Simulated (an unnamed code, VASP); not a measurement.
# Two plane-wave programs on WSe2

```
CELL_PARAMETERS angstrom
3.03847 0.00000 0.00000
-1.51924 2.91536 0.00000
0.00000 0.00000 7.33278
ATOMIC_POSITIONS crystal
W 0.00000 0.00000 0.00000
Se 0.33333 0.66667 0.24055
Se 0.33333 0.66667 0.75945
```

Change from the starting cell: strain +e along x and -e along y -0.0500, strain +e along z and -e/2 along x and y +0.0467.

Alike in both runs: task single point; functional PBE; dispersion D3(BJ); k mesh 9 × 9 × 4; occupations gaussian, width 0.05 eV; no spin polarisation.

```csv
,VASP,unnamed code
version,VASP 6.6.1,unnamed code
potentials or method,"VASP PAW PBE potentials, release 64 (W_sv, Se)","scalar-relativistic, plane waves, PAW"
plane-wave cutoff (eV),520,420
valence electrons in the cell,26,46
```

```csv
,VASP,unnamed code,unnamed code less VASP
gap on the k mesh at the Fermi level (eV),0.74,0.74,0.000
least direct gap on the mesh (eV),1.52,1.52,+0.002
pressure (GPa),0.9,0.6,-0.29
"traceless stress, the component that is largest in VASP (GPa)",14.38,14.39,+0.011
rms of the force components (eV/Å),0.376,0.392,+0.0159
```

Atom by atom the forces differ by 0.022 eV/Å (rms over components). VASP's potentials hold 26 valence electrons a cell and the unnamed code's 46, so a difference there can come from the potentials and not from the codes.

Spin-orbit coupling is off throughout.

Time and hardware:

- unnamed code: 31 s of wall time on 1 thread of an Arm Neoverse N1, started by `dft run input.yaml --threads 1 --pin off --max-ram 2048MiB --backend cpu --events-out ev --progress --plain --runs-dir out`.

Each run was timed once on a host shared with other jobs, which can slow it. A run may also have computed things that aren't shown. The unnamed code was a development build. These times show the scale of the cost.
